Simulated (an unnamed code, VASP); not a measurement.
# One calculation of Se, two programs

Contents of INCAR:

```
SYSTEM = Se
ALGO     = Normal         ! electronic algorithm
EDIFF    = 1E-6           ! SCF threshold, eV
ENCUT    = 400            ! plane-wave cutoff, eV
GGA      = PE             ! functional
GGA_COMPAT= .FALSE.      
ISIF     = 2              ! what is computed and relaxed
ISMEAR   = -1             ! smearing method
ISPIN    = 2              ! spin polarisation
LASPH    = .TRUE.         ! aspherical terms in the spheres
LCHARG   = .FALSE.        ! write CHGCAR
LORBIT   = 11             ! projections on sites
LREAL    = .FALSE.        ! projectors in reciprocal space
LWAVE    = .FALSE.        ! write WAVECAR
MAGMOM   = 2              ! initial moments
NBANDS   = 13             ! bands
NELM     = 200            ! most SCF steps
PREC     = Accurate       ! precision mode
SIGMA    = 0.1            ! smearing width, eV
```

Contents of KPOINTS:

```
k-points
0
G
  1 1 1
  0 0 0
```

The input POSCAR:

```
Se
1.0
    8.5000000000      0.0000000000      0.0000000000
    0.0000000000      8.8000000000      0.0000000000
    0.0000000000      0.0000000000      9.1000000000
Se
1
Direct
    0.5012464600      0.5036784500      0.5036424400
```

Input for the unnamed code:

```yaml
crystal:
  lattice:
    - [8.5, 0.0, 0.0]
    - [0.0, 8.8, 0.0]
    - [0.0, 0.0, 9.1]
  atoms:
    - { symbol: Se, position: [0.50124646, 0.50367845, 0.50364244], spin: 2 }
kpoints:
  mp_grid: { grid: [1, 1, 1] }
hamiltonian:
  xc: pbe
  pseudopotentials: { kind: nc }
output:
  forces: true
magnetization:
  spin_polarized: true
scf:
  occupations: { method: fermi_dirac, width: 0.1 }
  convergence: { dr2_threshold: 1.0e-09 }
```

Alike in both runs: task single point; functional PBE; k mesh 1 × 1 × 1; occupations fermi-dirac, width 0.1 eV; collinear spin.

|  | VASP | unnamed code |
| --- | --- | --- |
| version | VASP 6.6.1 | unnamed-code development build |
| potentials or method | VASP PAW PBE potentials, release 64 (Se) | scalar-relativistic |
| plane-wave cutoff (eV) | 400 | 1170 |

The unnamed code gave:

- net moment per atom (μB): 2.00
- size of the moment on the site where the two differ most (μB): 2.00

Estimate VASP's values.

net moment per atom (μB): 2.00; size of the moment on the site where the two differ most (μB): 1.11.

Site moments also hang on the region over which each program counts them. The unnamed code's warnings: open shared shell at semilocal close.
